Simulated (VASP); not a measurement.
Runs of VASP 6.6.1 on WS2. The cell holds a slab with vacuum, 9 atoms: a = 3.183 Å, b = 3.183 Å, c = 28.532 Å, α = 90.00°, β = 90.00°, γ = 120.00°. 

| smearing | gap on the mesh (eV) | largest force (eV/Å) |
| --- | --- | --- |
| tetrahedron | 1.34 | 0.10 |
| methfessel-paxton 0.54 eV | 1.31 | 0.13 |
| gaussian 0.01 eV | 1.34 | 0.10 |
| methfessel-paxton 0.14 eV | 1.34 | 0.10 |
| methfessel-paxton 0.27 eV | (a) | 0.10 |

Alike in all rows: task single point; level PBEsol; potentials or basis VASP PAW PBE potentials, release 64 (W_sv, S); no spin polarisation; cell as given; k mesh 12 × 12 × 1; cutoff (eV) 520.

Question: Estimate the missing entries.

Answer: (a) 1.33.

Caveats: there is no dipole correction, which matters where the two faces differ; the PAW data sets were made with another functional, which shifts forces and pressure a little; spin-orbit coupling is left out, which moves the levels of the heavy elements; the smearing spreads over this small gap (at least some runs).

A k mesh can miss the band edges, and the runs leave out spin-orbit coupling on W.

Time and hardware: 5 timed runs behind this (PBEsol single point; inputs of 9 atoms) took 3.7 to 12 min of wall time each (median 4 min), on one MPI rank of Intel Xeon 8259CL or Intel Xeon Platinum 8488C (Sapphire Rapids). Launch command: `mpirun -np 1 vasp_std > vasp.out`. The hosts were shared with other jobs.
